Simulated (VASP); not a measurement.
Sc: single point with PBE

Crystal: Sc.

```xyz
2
Lattice="3.2755 0.0000 0.0000 -1.6377 2.8366 0.0000 0.0000 0.0000 5.1051" Properties=species:S:1:pos:R:3 pbc="T T T"
Sc    0.0000    1.8911    1.2763
Sc    1.6377    0.9455    3.8288
```

| Property | Result |
| --- | --- |
| Program | VASP 6.6.1 |
| Task | single point |
| Functional | PBE |
| Potentials or basis | VASP PAW PBE potentials, release 64 (Sc_sv) |
| Cutoff | 500 eV |
| k mesh | 9 × 9 × 5 |
| Occupations | fermi-dirac, width 0.05 eV |
| Spin | no spin polarisation |
| Dipole correction | no |
| Further INCAR settings | ALGO = Normal; EDIFF = 1e-06; NBANDS = 18 |

* Pressure: 2.3 GPa
* Band gap on the k mesh: zero (bands 11 and 12 overlap by 1.32 eV)

Stress tensor (GPa, compression positive):
```
2.33 0.00 0.00
0.00 2.33 0.00
0.00 0.00 2.23
```

Levels at points of the mesh, in eV from the Fermi level:
```
           k point  band 7  band 8  band 9  band 10  band 11  band 12  band 13  band 14  band 15  band 16
(0.00, 0.00, 0.00)  -27.72  -27.69   -5.20    -1.69     0.69     1.63     1.63     1.90     2.11     2.11
```

Run time: 18 s on 1 thread of Intel Xeon 8481C, with other jobs on the host, peak memory 0.17 GiB.
